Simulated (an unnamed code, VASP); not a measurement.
# WS2: VASP beside the unnamed code

```xyz
3
Lattice="3.1803 0.0000 0.0000 -1.5902 2.7542 0.0000 0.0000 0.0000 30.8326" Properties=species:S:1:pos:R:3 pbc="T T T"
W     0.0000    1.8362    9.0000
S     1.5902    0.9181   10.5596
S     1.5902    0.9181    7.4404
```

Alike in both runs: task single point; functional HSE06; k mesh 6 × 6 × 1; no spin polarisation.

```csv
,VASP,unnamed code
version,VASP 6.6.1,unnamed code
potentials or method,"VASP PAW PBE potentials, release 64 (W_sv, S)","plane waves, PAW"
plane-wave cutoff (eV),520,420
occupations,"gaussian, width 0.01 eV",fixed
valence electrons in the cell,26,26
```

The unnamed code gave:

* gap on the k mesh at the Fermi level (eV): 2.29
* rms of the force components (eV/Å): 0.094

Question: What did VASP give for the same quantities?

Answer: gap on the k mesh at the Fermi level (eV): 2.29; rms of the force components (eV/Å): 0.121.

Atom by atom the forces differ by 0.026 eV/Å (rms over components). The unnamed code's warnings: stress exchange threshold loose, stress scf threshold loose.

Neither program's run includes spin-orbit coupling.

Time and hardware:

- unnamed code: 19 s of wall time on 1 NVIDIA H100 GPU, with 2 threads of an AMD EPYC 7R13 (Zen 3).

Each time is that of a single run on a host shared with other jobs, which can slow it. A run may also have computed things that aren't shown. The unnamed code was a development build. These times show the scale of the cost.
